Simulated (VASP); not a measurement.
# OC3ClH7: single point with revPBE+D3(BJ)

System: OC3ClH7, in a box.

```
O C Cl H
1.0
    15.18937    0.00000    0.00000
     0.00000   15.68937    0.00000
     0.00000    0.00000   16.18937
O C Cl H
1 3 1 7
Direct
  0.56760 0.62494 0.55324
  0.55636 0.55377 0.49950
  0.47579 0.49978 0.52151
  0.46966 0.42117 0.46714
  0.37333 0.35865 0.49062
  0.51652 0.66165 0.54751
  0.61684 0.51587 0.50611
  0.55259 0.57449 0.43430
  0.41551 0.53810 0.51419
  0.47984 0.48093 0.58676
  0.46482 0.43774 0.40149
  0.52631 0.37880 0.47592
```

```json
{
 "Program": "VASP 6.6.1",
 "Task": "single point",
 "Functional": "revPBE",
 "Dispersion": "D3(BJ)",
 "Potentials or basis": "VASP PAW PBE potentials, release 64 (O, C, Cl, H)",
 "Cutoff": "520 eV",
 "k mesh": "1 × 1 × 1",
 "Occupations": "gaussian, width 0.005 eV",
 "Spin": "no spin polarisation"
}
```

The largest force is 0.332 eV/Å, the gap between the frontier levels is 5.55 eV and the dispersion energy per atom is -0.052 eV.

Forces on the atoms (eV/Å):
```
O    0.115  0.230  0.210
C    0.082 -0.163 -0.211
C   -0.100  0.042  0.115
C   -0.012 -0.125 -0.087
Cl  -0.047 -0.040  0.007
H   -0.070  0.066  0.001
H    0.023 -0.017  0.007
H   -0.001  0.011 -0.039
H   -0.012  0.013 -0.002
H   -0.003 -0.011  0.025
H    0.002  0.007 -0.025
H    0.023 -0.012 -0.002
```

Levels at points of the mesh, in eV from the valence-band top:
```
           k point  band 14  band 15  band 16  band 17  band 18  band 19
(0.00, 0.00, 0.00)    -0.75    -0.61     0.00     5.55     5.67     6.07
```

It took 7.2 min on 1 thread of Intel Xeon 8481C, with other jobs on the host, peak memory 2.5 GiB.

Caveat: the PAW data sets were made with another functional, which shifts forces and pressure a little.
